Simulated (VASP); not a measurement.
The system is AlCo3.

```
CELL_PARAMETERS angstrom
3.53066 0.03546 -0.01284
0.03546 3.60128 0.01273
-0.01284 0.01273 3.62041
ATOMIC_POSITIONS crystal
Al 0.97371 0.96850 0.99629
Co 0.54965 0.48597 0.02763
Co 0.51568 0.01614 0.50631
Co 0.00712 0.48890 0.50753
```

Base run:

- Program: VASP 6.6.1
- Functional: PBEsol
- Potentials or basis: VASP PAW PBE potentials, release 64 (Al, Co)
- Cutoff: 520 eV
- k mesh: 6 × 6 × 6
- Occupations: gaussian, width 0.1 eV
- Spin: collinear spin, ferromagnetic start
- Starting moments: [0.0, 1.39, 1.45, 1.55] μB

Its results: pressure -5.4 GPa; net moment 3.78 μB per cell; site moments Al -0.04; Co +1.23, +1.29, +1.37 μB; largest force 1.896 eV/Å.

After a change of settings the same cell gave: pressure 6.8 GPa; net moment 6.00 μB per cell; site moments Al +0.14; Co +1.76, +1.82, +1.89 μB; largest force 2.370 eV/Å. Which change was it?
A. k mesh from 6 × 6 × 6 to 4 × 4 × 4; further incar settings from ALGO = Normal; EDIFF = 1e-07; NBANDS = 27 to ALGO = Normal; EDIFF = 1e-06; NBANDS = 27
B. k mesh from 6 × 6 × 6 to 2 × 2 × 2; further incar settings from ALGO = Normal; EDIFF = 1e-07; NBANDS = 27 to ALGO = Fast; EDIFF = 1e-06; NBANDS = 27
C. k mesh from 6 × 6 × 6 to 1 × 1 × 1

C.

Caveats: some runs use coarse meshes; the PAW data sets were made with another functional, which shifts forces and pressure a little; the cell stands under tension (at least some runs).

Run times: 4 timed runs behind this (PBEsol single point; inputs of 4 atoms) took 8.3 s to 3.3 min of wall time each, on one MPI rank of AMD EPYC 9R45 (Zen 5). Launch command of the longest: `mpirun -np 1 vasp_std > vasp.out`. The hosts were shared, so the times are rough.
